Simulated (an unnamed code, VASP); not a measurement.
**Two plane-wave programs on Mo**

INCAR

```
SYSTEM = Mo
PREC = Accurate ; ENCUT = 520
EDIFF = 1E-6 ; ISMEAR = 0
SIGMA = 0.15 ; LREAL = .FALSE.
LASPH = .TRUE. ; NELM = 80
ALGO = Fast ; ISIF = 2
LWAVE = .FALSE. ; LCHARG = .FALSE.
GGA = PS ; NBANDS = 21
```

KPOINTS

```
regular mesh
0
G
  24 24 14
  0 0 0
```

The input POSCAR:

```
Mo
1.0
   -1.5646534271      1.5646534271      1.5646534271
    1.5646534271     -1.5646534271      1.5646534271
    3.1293068543      3.1293068543      0.0000000000
Mo
2
Direct
   -0.0508416187      0.0508416187      0.0000000000
    0.5508416187      0.4491583813      0.5000000000
```

Input for the unnamed code:

```yaml
crystal:
  lattice:
    - [-1.5646534271, 1.5646534271, 1.5646534271]
    - [1.5646534271, -1.5646534271, 1.5646534271]
    - [3.1293068543, 3.1293068543, 0.0]
  atoms:
    - { symbol: Mo, position: [-0.0508416187, 0.0508416187, 0.0] }
    - { symbol: Mo, position: [0.5508416187, 0.4491583813, 0.5] }
basis:
  ecutwfc: 420
kpoints:
  mp_grid: { grid: [24, 24, 14] }
hamiltonian:
  xc: pbesol
scf:
  occupations: { method: gaussian, width: 0.15 }
output:
  forces: true
  stress: true
  eigenvalues: true
  write_density: true
  write_potential: true
  elf: true
  volumetric_format: npy
```

Change from the starting cell: mode 5 (197.0 1/cm) frozen in, largest displacement +0.225 Å.

Alike in both runs: task single point; functional PBEsol; k mesh 24 × 24 × 14; occupations gaussian, width 0.15 eV; no spin polarisation.

|  | VASP | unnamed code |
| --- | --- | --- |
| version | VASP 6.6.1 | unnamed code |
| potentials or method | VASP PAW PBE potentials, release 64 (Mo_sv) | scalar-relativistic, plane waves, PAW |
| plane-wave cutoff (eV) | 520 | 420 |
| valence electrons in the cell | 28 | 28 |

VASP gave:

| Item | Value |
| --- | --- |
| gap on the k mesh at the Fermi level (eV) | none |
| pressure (GPa) | 3.8 |
| traceless stress, the component that is largest in VASP (GPa) | 9.44 |
| rms of the force components (eV/Å) | 0.973 |

Q: Which values does the unnamed code return?

A: gap on the k mesh at the Fermi level (eV): none; pressure (GPa): 3.2; traceless stress, the component that is largest in VASP (GPa): 9.45; rms of the force components (eV/Å): 0.973.

VASP's potentials were made for PBE, not for PBEsol. Atom by atom the forces differ by 0.000 eV/Å (rms over components). A gap of «none» marks a metal or a gap that the smearing closes.

Cost of the runs:

|  | unnamed code | VASP |
| --- | --- | --- |
| wall time | 22 s | not given |
| run on | 2 threads | 1 core |
| processor | Arm Neoverse V1 | Intel Xeon 8481C |
| launch command | `dft run input.yaml --threads 2 --pin off --max-ram 5120MiB --backend cpu --events-out ev --progress --plain --runs-dir out` | `mpirun -np 1 vasp_std > vasp.out` |

Each run was timed once on a shared host, so it is rough. A time includes anything else that the run computed. The unnamed code was a development build. These times show the scale of the cost.
